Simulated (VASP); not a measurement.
# Zn (P6_3/mmc) in VASP: a series of runs, part 2 of 2

VASP 6.6.1.

### Step 3. Relaxation of cell and atoms, r2SCAN, target pressure 30 GPa, at which the enthalpy is minimised

This run uses another cell than the first one, of 11.54 Å³/atom.

The input, POSCAR:

```
Zn
1.0
    2.5244725385      0.0000000000      0.0000000000
   -1.2622362692      2.1862573495      0.0000000000
    0.0000000000      0.0000000000      4.1829079874
Zn
2
Direct
    0.3333333333      0.6666666667      0.2500000000
    0.6666666667      0.3333333333      0.7500000000
```

The input, INCAR.step1:

```
  PREC = Accurate
  ENCUT = 600
  ISMEAR = 0
  SIGMA = 0.1
  LREAL = F
  LASPH = T
  NELM = 100
  GGA = PE
  ALGO = Normal
  EDIFF = 1E-4
  LWAVE = T
  LCHARG = F
```

The input, INCAR.step2:

```
  PREC = Accurate
  ENCUT = 600
  EDIFF = 1E-6
  ISMEAR = 0
  SIGMA = 0.1
  LREAL = F
  LASPH = T
  NELM = 100
  ALGO = Normal
  ISIF = 3
  LWAVE = F
  LCHARG = F
  METAGGA = R2SCAN
  LMIXTAU = T
  IBRION = 2
  NSW = 70
  EDIFFG = -0.008
  PSTRESS = 300.0
  ISTART = 1
```

The input, KPOINTS:

```
regular mesh
0
Gamma
  18 18 10
```

Potentials or basis: VASP PAW PBE potentials, release 64 (Zn).

Command:

```
$ cat potpaw_PBE.64/Zn/POTCAR > POTCAR
$ cp INCAR.step1 INCAR
$ mpirun -np 1 vasp_std > vasp.out
$ cp INCAR.step2 INCAR
$ mpirun -np 1 vasp_std > vasp.out
```

OUTCAR:

```text
PREC = Accurate
   ENCUT = 600
   EDIFF = 1E-6
   ISMEAR = 0
   LREAL = F
   LASPH = T
   NELM = 100
   ISIF = 3
   METAGGA = R2SCAN
   IBRION = 2
   NSW = 70
   EDIFFG = -0.008
   PSTRESS = 300.0
   ISTART = 1

 ion  position               nearest neighbor table
   1  0.333  0.667  0.250-   2 2.55   2 2.55   2 2.55   2 2.55   2 2.55   2 2.55
   2  0.667  0.333  0.750-   1 2.55   1 2.55   1 2.55   1 2.55   1 2.55   1 2.55

  LATTYP: Found a hexagonal cell.
 ALAT       =     2.5244725385
 C/A-ratio  =     1.6569433510

  Lattice vectors:

 A1 = (   2.5244725385,   0.0000000000,   0.0000000000)
 A2 = (  -1.2622362692,   2.1862573495,   0.0000000000)
 A3 = (   0.0000000000,   0.0000000000,   4.1829079874)

Analysis of symmetry for initial positions (statically):
=====================================================================
 Subroutine PRICEL returns:
 Original cell was already a primitive cell.

 Routine SETGRP: Setting up the symmetry group for a
 hexagonal supercell.

 Subroutine GETGRP returns: Found 24 space group operations
 (whereof 12 operations were pure point group operations)
[... 174 lines left out ...]
  -------------------------------------------------------------------------------------
  Total        4.6272127      4.6272127      4.4271152      0.0000000      0.0000000     -0.0000000
  in kB      321.1292019    321.1292019    307.2424114      0.0000000      0.0000000     -0.0000000
  external PRESSURE =      16.5002718 kB  Pullay stress =     300.0000000 kB
[... 97 lines left out ...]
  energy  without entropy=      -17.3970670080  energy(sigma->0) =      -17.39755492

  enthalpy is  TOTEN    =       -13.0484364788 eV   P V=        4.3496063524

[... ionic steps 4 to 9 ...]

--------------------------------------- Ionic step       10  -------------------------------------------

 number of electron      24.0000002 magnetization

------------------------ aborting loop because EDIFF is reached ----------------------------------------
[... 71 lines left out ...]
--------------------------------------- Ionic step       12  -------------------------------------------

 number of electron      24.0000002 magnetization

 Free energy of the ion-electron system (eV)
  ---------------------------------------------------
  ext. energy  EPLUGINS =         0.00000000
  ---------------------------------------------------
  free energy    TOTEN  =       -17.39806973 eV

  energy without entropy =      -17.39722840  energy(sigma->0) =      -17.39764906

 E-fermi :   5.5192     XC(G=0): -14.3913

 val. band max:        5.4612526642   @ k =   0.2222   0.2222   0.1000
 cond. band min:       5.5663424632   @ k =   0.2778   0.0000   0.0000
 fundamental gap:      0.1050897990
 Fermi energy:         5.5191846270

 k-point     1 :       0.0000    0.0000    0.0000
  band No.  band energies     occupation
      1      -8.1656      2.00000
      2      -5.0626      2.00000
      3      -3.7498      2.00000
      4      -3.6619      2.00000
      5      -3.6617      2.00000
      6      -3.5153      2.00000
[... 433 lines left out ...]
      3      -4.5531      2.00000
      4      -3.7355      2.00000
      5      -3.5669      2.00000
      6      -3.4421      2.00000
[... 8 lines left out ...]
     15      12.5909      0.00000
     16      13.4340      0.00000

 [... further k-points ...]
[... 5 lines left out ...]
  --------------------------------------------------------------------------------------
  -------------------------------------------------------------------------------------
  Total        4.3572711      4.3572711      4.3508843      0.0000000      0.0000000      0.0000000
  in kB      300.5341647    300.5341647    300.0936477      0.0000000      0.0000000      0.0000000
  external PRESSURE =       0.3873257 kB  Pullay stress =     300.0000000 kB
[... 21 lines left out ...]
  energy  without entropy=      -17.3972284012  energy(sigma->0) =      -17.39764906

  enthalpy is  TOTEN    =       -13.0485431269 eV   P V=        4.3495266010

 reached required accuracy - stopping structural energy minimisation
```

OUTCAR.step1:

```text
PREC = Accurate
   ENCUT = 600
   ISMEAR = 0
   LREAL = F
   LASPH = T
[... 679 lines left out ...]
 -----------------------------------------------------------------------------------
     -0.00000      1.45750      1.04573        -0.000000      0.000000      0.000000
      1.26224      0.72875      3.13718         0.000000     -0.000000      0.000000
 -----------------------------------------------------------------------------------
    total drift:                               -0.000000      0.000000      0.000000

  FREE ENERGIE OF THE ION-ELECTRON SYSTEM (eV)
  ---------------------------------------------------
  free  energy   TOTEN  =        -1.5775259206 eV

  energy  without entropy=       -1.5762434677  energy(sigma->0) =       -1.57688469
```

OSZICAR.step1:

```text
N       E                     dE             d eps       ncg     rms          rms(c)
DAV:   1     0.985218209891E+02    0.98522E+02   -0.14041E+04  7424   0.281E+03
DAV:   2     0.594432284676E+00   -0.97927E+02   -0.96406E+02  7216   0.322E+02
DAV:   3    -0.195207967249E+01   -0.25465E+01   -0.25422E+01  8592   0.637E+01
DAV:   4    -0.195823848522E+01   -0.61588E-02   -0.61585E-02  8352   0.299E+00
DAV:   5    -0.195824536950E+01   -0.68843E-05   -0.68840E-05  6792   0.866E-02    0.767E+00
DAV:   6    -0.161119011429E+01    0.34706E+00   -0.13589E+00  7400   0.293E+01    0.501E+00
DAV:   7    -0.158673341175E+01    0.24457E-01   -0.45945E-02  8888   0.414E+00    0.235E+00
DAV:   8    -0.157754995710E+01    0.91835E-02   -0.18204E-03 10552   0.101E+00    0.469E-02
DAV:   9    -0.157752592060E+01    0.24037E-04   -0.22289E-04  6456   0.235E-01
   1 F= -.15775259E+01 E0= -.15768847E+01  d E =-.128245E-02
```

It took 14 min on 1 thread of Intel Xeon 6975P-C (Granite Rapids), shared host; peak memory 0.22 GiB.

What came out:

- Free energy: -17.3981 eV
- Relaxed volume: 11.61 Å³/atom
- Relaxed cell: a = 2.534 Å, b = 2.534 Å, c = 4.178 Å, α = 90.00°, β = 90.00°, γ = 120.00°
- Space group after relaxing (to 0.1 Å): P6_3/mmc (No. 194)
- Energy change on relaxing (the run minimises the enthalpy): -13.8 meV/atom
- Ionic steps: 12
- Pressure after relaxing: 30.0 GPa
- Band gap on the k mesh: zero (bands 12 and 13 overlap by 2.94 eV)

Step by step:
```tsv
step	energy change (eV)	largest force (eV/Å)	pressure (GPa)	volume (Å³)
1	0.0000	0.0000	31.65	23.09
2	-0.0735	0.0000	27.62	23.49
3	-0.0276	0.0000	30.07	23.23
4	-0.0318	0.0000	29.75	23.25
5	-0.0305	0.0000	29.92	23.24
6	-0.0311	0.0000	29.84	23.25
7	-0.0287	0.0000	30.15	23.23
8	-0.0286	0.0000	29.95	23.23
9	-0.0267	0.0000	30.11	23.22
10	-0.0280	0.0000	29.86	23.23
11	-0.0273	0.0000	30.11	23.23
12	-0.0276	0.0000	30.04	23.23
```

Final structure:
```
CELL_PARAMETERS angstrom
2.53375 0.00000 0.00000
-1.26687 2.19429 0.00000
0.00000 0.00000 4.17805
ATOMIC_POSITIONS crystal
Zn 0.33333 0.66667 0.25000
Zn 0.66667 0.33333 0.75000
```

Caveat: the cell is relaxed towards a set pressure, so the run minimises the enthalpy, not the energy; the PAW data sets were made with another functional, which shifts forces and pressure a little. Zero-point motion and thermal expansion aren't in these numbers.

The gap in the log of VASP goes by the Fermi energy; the results here count the filled bands.